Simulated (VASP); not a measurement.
Here is a VASP 6.6.1 calculation.

INCAR

```
SYSTEM = BaF2
PREC = Accurate
ENCUT = 600
EDIFF = 1E-6
ISMEAR = 0
SIGMA = 0.05
LREAL = .FALSE.
LASPH = .TRUE.
NELM = 120
ALGO = Normal
ISIF = 2
LWAVE = .FALSE.
LCHARG = .FALSE.
GGA = PE
NBANDS = 19
GGA_COMPAT = .FALSE.
```

File KPOINTS:

```
regular mesh
0
G
  6 6 6
  0 0 0
```

POSCAR

```
BaF2
1.0
    0.0000000000      2.9450475000      3.2550525000
    2.9450475000      0.0000000000      3.2550525000
    2.9450475000      2.9450475000      0.0000000000
Ba F
1 2
Direct
    0.0000000000      0.0000000000      0.0000000000
    0.2500000000      0.2500000000      0.2500000000
    0.7500000000      0.7500000000      0.7500000000
```

Potentials or basis: VASP PAW PBE potentials, release 64 (Ba_sv, F).

Run with:

```sh
$ cat potpaw_PBE.64/Ba_sv/POTCAR potpaw_PBE.64/F/POTCAR > POTCAR
$ mpirun -np 1 vasp_std > vasp.out
```

(1) Predict the pressure.

(2) What does it give for the band gap on the k mesh?

Results:

(1) 5.9 GPa.

(2) 6.76 eV, indirect (least direct gap 6.82 eV).

Caveat: the cell differs from its parent crystal (strain -0.050 along x and y, +0.050 along z); spin-orbit coupling is left out, which moves the levels of the heavy elements.

Time and hardware: the PBE single point behind this (3 atoms in its input) took 69 s of wall time on one MPI rank of Intel Xeon 8259CL. The host was shared, so the time is rough.
